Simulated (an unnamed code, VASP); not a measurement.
Two plane-wave programs on SnSe

```
Sn Se
1.0
     0.00000    2.46571    2.46571
     2.46571    0.00000    2.46571
     2.46571    2.46571    0.00000
Sn Se
1 1
Direct
  0.00000 0.00000 0.00000
  0.50000 0.50000 0.50000
```

Change from the starting cell: volume scaled by 0.55, PAW files.

Alike in both runs: task single point; functional r2SCAN; k mesh 12 × 12 × 12; occupations fermi-dirac, width 0.1 eV; no spin polarisation.

|  | VASP | unnamed code |
| --- | --- | --- |
| version | VASP 6.6.1 | unnamed code |
| potentials or method | VASP PAW PBE potentials, release 64 (Sn_d, Se) | PAW with the unnamed code's default frozen-core files, scalar-relativistic |
| plane-wave cutoff (eV) | 520 | 500 |
| valence electrons in the cell | 20 | 30 |

|  | VASP | unnamed code | unnamed code less VASP |
| --- | --- | --- | --- |
| pressure (GPa) | 112.7 | 111.9 | -0.74 |

VASP's potentials were made for PBE, not for r2SCAN. Both programs put the cell under a high pressure, so it lies far from rest at this level. VASP's potentials hold 20 valence electrons a cell and the unnamed code's 30, so a difference there can come from the potentials and not from the codes.

Noted on VASP's run: the cell as given lies far from equilibrium.

Run times:

- unnamed code: 5.2 s of wall time on 1 thread of an Intel Xeon 6975P-C (Granite Rapids), started by `dft run input.yaml --threads 1 --pin off --max-ram 2048MiB --backend cpu --events-out ev --progress --plain --runs-dir out`.

Each run was timed once on a shared host, so it is rough. A run may also have computed things that aren't shown. The unnamed code was a development build. These times show the scale of the cost.
